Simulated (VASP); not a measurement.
# TiO2 in VASP: a series of runs, part 2 of 2

VASP 6.6.1. Earlier steps stand in the parts before.

## (3) Single point, RPBE

File INCAR:

```
PREC = Accurate ; ENCUT = 520
EDIFF = 1E-6 ; ISMEAR = 0
SIGMA = 0.05 ; LREAL = F
LASPH = T ; NELM = 100
ALGO = Normal ; ISIF = 2
LWAVE = F ; LCHARG = F
GGA = RP ; NBANDS = 33
```

File KPOINTS:

```
regular mesh
0
Gamma
  10 10 10
```

File POSCAR:

```
TiO2
1.0
   -1.8921000000      1.8921000000      4.7573000000
    1.8921000000     -1.8921000000      4.7573000000
    1.8921000000      1.8921000000     -4.7573000000
Ti O
2 4
Direct
    0.7500000000      0.2500000000      0.5000000000
    0.0000000000      0.0000000000      0.0000000000
    0.7919000000      0.7919000000      0.0000000000
    0.5419000000      0.0419000000      0.5000000000
    0.9581000000      0.4581000000      0.5000000000
    0.2081000000      0.2081000000      0.0000000000
```

Potentials or basis: VASP PAW PBE potentials, release 64 (Ti_sv, O).

Command:

```console
$ cat potpaw_PBE.64/Ti_sv/POTCAR potpaw_PBE.64/O/POTCAR > POTCAR
$ mpirun -np 1 vasp_std > vasp.out
```

OUTCAR:

```text
PREC = Accurate
   ENCUT = 520
   EDIFF = 1E-6
   ISMEAR = 0
   LREAL = F
   LASPH = T
   NELM = 100
   ISIF = 2
   GGA = RP

 ion  position               nearest neighbor table
   1  0.750  0.250  0.500-   3 1.93   6 1.93   3 1.93   6 1.93   5 1.98   4 1.98
   2  0.000  0.000  0.000-   4 1.93   5 1.93   4 1.93   5 1.93   3 1.98   6 1.98
   3  0.792  0.792  0.000-   1 1.93   1 1.93   2 1.98
   4  0.542  0.042  0.500-   2 1.93   2 1.93   1 1.98
   5  0.958  0.458  0.500-   2 1.93   2 1.93   1 1.98
   6  0.208  0.208  0.000-   1 1.93   1 1.93   2 1.98

  LATTYP: Found a body centered tetragonal cell.
 ALAT       =     3.7842000000
 C/A-ratio  =     2.5142962846

  Lattice vectors:

 A1 = (  -1.8921000000,   1.8921000000,   4.7573000000)
 A2 = (   1.8921000000,  -1.8921000000,   4.7573000000)
 A3 = (   1.8921000000,   1.8921000000,  -4.7573000000)

Analysis of symmetry for initial positions (statically):
=====================================================================
 Subroutine PRICEL returns:
 Original cell was already a primitive cell.

 Routine SETGRP: Setting up the symmetry group for a
 body centered tetragonal supercell.

 Subroutine GETGRP returns: Found 16 space group operations
 (whereof  8 operations were pure point group operations)
 out of a pool of 16 trial point group operations.

The static configuration has the point symmetry D_2d.
 The point group associated with its full space group is D_4h.

Analysis of symmetry for dynamics (positions and initial velocities):
=====================================================================
 Subroutine PRICEL returns:
 Original cell was already a primitive cell.

 Routine SETGRP: Setting up the symmetry group for a
 body centered tetragonal supercell.

 Subroutine GETGRP returns: Found 16 space group operations
 (whereof  8 operations were pure point group operations)
 out of a pool of 16 trial point group operations.

The dynamic configuration has the point symmetry D_2d.
 The point group associated with its full space group is D_4h.

 Subroutine INISYM returns: Found 16 space group operations
 (whereof  8 operations are pure point group operations),
 and found     1 'primitive' translations

----------------------------------------------------------------------------------------

                                     Primitive cell

  volume of cell :      68.1253

  direct lattice vectors                    reciprocal lattice vectors
    -1.892100000  1.892100000  4.757300000     0.000000000  0.264256646  0.105101633
     1.892100000 -1.892100000  4.757300000     0.264256646  0.000000000  0.105101633
     1.892100000  1.892100000 -4.757300000     0.264256646  0.264256646  0.000000000

  length of vectors
     5.458203744  5.458203744  5.458203744     0.284390450  0.284390450  0.373715333

  position of ions in fractional coordinates (direct lattice)
     0.750000000  0.250000000  0.500000000
     0.000000000  0.000000000  0.000000000
     0.791900000  0.791900000  0.000000000
     0.541900000  0.041900000  0.500000000
     0.958100000  0.458100000  0.500000000
     0.208100000  0.208100000  0.000000000

  ion indices of the primitive-cell ions
   primitive index   ion index
                 1           1
[... 34 lines left out ...]
  0.000000  0.000000  0.000000      1.000000
  0.100000 -0.000000  0.000000      8.000000
  0.200000 -0.000000  0.000000      8.000000
  0.300000 -0.000000  0.000000      8.000000
  0.400000  0.000000  0.000000      8.000000
  0.500000  0.000000  0.000000      4.000000
[... 16 lines left out ...]
  0.300000  0.300000  0.000000      8.000000
  0.400000  0.300000  0.000000     16.000000
 [... further k-points ...]
   k-points           NKPTS =    102   k-points in BZ     NKDIM =    102   number of bands    NBANDS=     33
   number of dos      NEDOS =    301   number of ions     NIONS =      6
   total plane-waves  NPLWV =  74088
   dimension x,y,z NGX =    42 NGY =   42 NGZ =   42
   dimension x,y,z NGXF=    84 NGYF=   84 NGZF=   84
   ions per type =               2   4
   NGX,Y,Z   is equivalent  to a cutoff of  12.79, 12.79, 12.79 a.u.
   NGXF,Y,Z  is equivalent  to a cutoff of  25.58, 25.58, 25.58 a.u.
 SYSTEM =  unknown system
   PREC   = accura    normal or accurate (medium, high low for compatibility)
   ISTART =      0    job   : 0-new  1-cont  2-samecut
   ICHARG =      2    charge: 1-file 2-atom 10-const
   ISPIN  =      1    spin polarized calculation?
   LNONCOLLINEAR =      F non collinear calculations
   LSORBIT =      F    spin-orbit coupling
   LASPH  =      T    aspherical Exc in radial PAW
   ENCUT  =  520.0 eV  38.22 Ry    6.18 a.u.  10.15 10.15 10.15*2*pi/ulx,y,z
   NELM   =    100;   NELMIN=  2; NELMDL= -5     # of ELM steps
   EDIFF  = 0.1E-05   stopping-criterion for ELM
   LREAL  =      F    real-space projection
   EDIFFG = 0.1E-04   stopping-criterion for IOM
   NSW    =      0    number of steps for IOM
   IBRION =     -1    ionic relax: 0-MD 1-quasi-New 2-CG
   NFREE  =      0    steps in history (QN), initial steepest desc. (CG)
   ISIF   =      2    stress and relaxation
   ISYM   =      2    0-nonsym 1-usesym 2-fastsym
   POTIM  = 0.5000    time-step for ionic-motion
   TEBEG  =    0.0;   TEEND  =   0.0 temperature during run
   PSTRESS=    0.0 pullay stress
   NELECT =      48.0000    total number of electrons
   NUPDOWN=      -1.0000    fix difference up-down
   EMIN   =  10.00;   EMAX   =-10.00  energy-range for DOS
   EFERMI =   0.00;   METHOD = LEGACY
   ISMEAR =     0;   SIGMA  =   0.05  broadening in eV -4-tet -1-fermi 0-gaus
   EFERMI_NEDOS =   21; number of points for ismear=-14 and -15
   IALGO  =     38    algorithm
   IMIX   =      4    mixing-type and parameters
     AMIX     =   0.40;   BMIX     =  1.00
     AMIX_MAG =   1.60;   BMIX_MAG =  1.00
  volume/ion in A,a.u.               =      11.35        76.62
  Fermi-wavevector in a.u.,A,eV,Ry     =   1.456752  2.752862 28.873289  2.122127
  Thomas-Fermi vector in A             =   2.573634
   LORBIT       =      0    0 simple, 1 ext, 2 COOP (PROOUT), +10 PAW based schemes
   GGA     = RP    functional components
   LHFCALC =     F    Hartree Fock is set to
   AEXX    =    0.0000 exact exchange contribution
   IVDW    =     0    specifies the selected vdW correction
   LEPSILON=     F    determine dielectric tensor
   LRPA    =     F    only Hartree local field effects (RPA)
 non-spin polarized calculation
 Gauss-broadening in eV      SIGMA  =   0.05
  energy-cutoff  :      520.00
  volume of cell :       68.13
 maximum number of plane-waves:      1850
 NGX is ok and might be reduce to    42

 number of electron      47.9999989 magnetization

 Free energy of the ion-electron system (eV)
  ---------------------------------------------------
  ext. energy  EPLUGINS =         0.00000000
  ---------------------------------------------------
  free energy    TOTEN  =       -51.37009981 eV

  energy without entropy =      -51.37009981  energy(sigma->0) =      -51.37009981

 E-fermi :   3.7621     XC(G=0): -10.4300

 val. band max:        3.5446221557   @ k =  -0.4000   0.4000   0.0000
 cond. band min:       5.7024485460   @ k =   0.0000   0.0000   0.0000
 fundamental gap:      2.1578263903
 Fermi energy:         3.7621146879

 k-point     1 :       0.0000    0.0000    0.0000
  band No.  band energies     occupation
      1     -52.9863      2.00000
      2     -52.9266      2.00000
      3     -29.3754      2.00000
      4     -29.1383      2.00000
      5     -29.1383      2.00000
      6     -29.0671      2.00000
[... 853 lines left out ...]
     32      10.0925      0.00000
     33      10.9384      0.00000

 [... further k-points ...]

------------------------ aborting loop because EDIFF is reached ----------------------------------------

  FORCE on cell =-STRESS in cart. coord.  units (eV):
  Direction    XX          YY          ZZ          XY          YZ          ZX
  --------------------------------------------------------------------------------------
  -------------------------------------------------------------------------------------
  Total        4.2305320      4.2305320      4.8519687      0.0000000      0.0000000      0.0000000
  in kB       99.4939945     99.4939945    114.1089927      0.0000000      0.0000000      0.0000000
  external PRESSURE =     104.3656606 kB  Pullay stress =       0.0000000 kB

 VOLUME and BASIS-vectors are now :
 -----------------------------------------------------------------------------
  energy-cutoff  :      520.00
  volume of cell :       68.13
      direct lattice vectors                 reciprocal lattice vectors
    -1.892100000  1.892100000  4.757300000     0.000000000  0.264256646  0.105101633
     1.892100000 -1.892100000  4.757300000     0.264256646  0.000000000  0.105101633
     1.892100000  1.892100000 -4.757300000     0.264256646  0.264256646  0.000000000

 POSITION                                       TOTAL-FORCE (eV/Angst)
 -----------------------------------------------------------------------------------
      0.00000      1.89210      2.37865         0.000000      0.000000     -0.000000
      0.00000      0.00000      0.00000         0.000000      0.000000     -0.000000
      0.00000      0.00000      7.53461        -0.000000      0.000000     -0.190651
      0.00000      1.89210      0.39866         0.000000     -0.000000     -0.190651
      0.00000      1.89210      4.35864         0.000000     -0.000000      0.190651
      0.00000      0.00000      1.97999        -0.000000      0.000000      0.190651
 -----------------------------------------------------------------------------------
    total drift:                                0.000000      0.000000      0.000000

  FREE ENERGIE OF THE ION-ELECTRON SYSTEM (eV)
  ---------------------------------------------------
  free  energy   TOTEN  =       -51.3700998138 eV

  energy  without entropy=      -51.3700998138  energy(sigma->0) =      -51.37009981
```

stdout:

```text
POSCAR found type information on POSCAR TiO
 POSCAR found :  2 types and       6 ions
 scaLAPACK will be used
 -----------------------------------------------------------------------------
|                                                                             |
|                                                                             |
|     You enforced a specific xc type in the INCAR file but a different       |
|     I HOPE YOU KNOW WHAT YOU ARE DOING!                                     |
|                                                                             |
 -----------------------------------------------------------------------------

 LDA part: xc-table for (Slater+PW92), standard interpolation
 POSCAR, INCAR and KPOINTS ok, starting setup
 FFT: planning ... GRIDC
 FFT: planning ... GRID_SOFT
 FFT: planning ... GRID
 WAVECAR not read
 entering main loop
```

Run time: 7.5 min. Hardware: 1 thread of Intel Xeon Platinum 8259CL at 2.50GHz (Skylake/Cascade Lake), shared host; peak memory 0.37 GiB.

Results:

```yaml
Free_energy: -51.3701 eV
Pressure: 10.4 GPa
Largest_force: 0.191 eV/Å
Band_gap_on_the_k_mesh: 2.16 eV (least direct gap 2.48 eV)
```

Forces in eV/Å, atoms in the order of the input:
```
Ti   0.000  0.000  0.000
Ti   0.000  0.000  0.000
O    0.000  0.000 -0.191
O    0.000  0.000 -0.191
O    0.000  0.000  0.191
O    0.000  0.000  0.191
```

Stress tensor (GPa, compression positive):
```
 9.95  0.00  0.00
 0.00  9.95  0.00
 0.00  0.00 11.41
```

Caveat: the cell stands under pressure; the PAW data sets were made with another functional, which shifts forces and pressure a little. As with any semilocal functional, this RPBE gap is likely too small.
